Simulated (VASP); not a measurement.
**W: elastic constants with r2SCAN**

W:

```
W
1.0
     0.00000    2.03000    2.03000
     2.03000    0.00000    2.03000
     2.03000    2.03000    0.00000
W
1
Direct
  0.00000 0.00000 0.00000
```

This isn't the form of W at room conditions, which is bcc.

| Quantity | Value |
| --- | --- |
| Program | VASP 6.6.1 |
| Task | elastic constants |
| Functional | r2SCAN |
| Potentials or basis | VASP PAW PBE potentials, release 64 (W_sv) |
| Cutoff | 550 eV |
| k mesh | 9 × 9 × 9 |
| Occupations | fermi-dirac, width 0.05 eV |
| Spin | no spin polarisation |
| Dipole correction | no |
| Ions in elastic constants | relaxed |
| Further INCAR settings | ALGO = Normal; EDIFF = 1e-08; IBRION = 6; POTIM = 0.015; NSW = 1; ISIF = 3 |

The elastic constants C11, C12, C44 are 107, 340, -163 GPa and the voigt bulk modulus is 262 GPa.

Elastic tensor in Voigt notation (GPa, in the Cartesian axes of the cell as first typed):
```
 107  340  340    0    0    0
 340  107  340    0    0    0
 340  340  107    0    0    0
   0    0    0 -163    0    0
   0    0    0    0 -163    0
   0    0    0    0    0 -163
```

Clamped-ion elastic tensor (GPa):
```
 107  340  340    0    0    0
 340  107  340    0    0    0
 340  340  107    0    0    0
   0    0    0 -163    0    0
   0    0    0    0 -163    0
   0    0    0    0    0 -163
```

Run time: 13 min on 1 thread of Intel(R) Xeon(R) Platinum 8488C (Sapphire Rapids), with other jobs on the host, peak memory 0.22 GiB.

Note on the elastic constants: the cell is under a tension of 8.5 GPa (a pressure of −8.5 GPa), the mean of the first three numbers on OUTCAR's first "in kB" line. With IBRION = 6, VASP's tables follow a convention in which the nine constants of the upper-left block (C11, C12, …, C33) lack the cell's pressure, while stability, moduli and sound speeds follow from the slopes of stress against strain, which include it. So 8.5 GPa was taken from those nine, and the others, such as C44, are unchanged. That makes C11 107 GPa in place of 116, and the Voigt bulk modulus 262 GPa in place of 271.

Caveat: the cell is under stress, which shifts elastic constants; the elastic tensor has a negative eigenvalue, so either the cell is unstable as it stands or the mesh is too thin; the PAW data sets were made with another functional, which shifts forces and pressure a little.
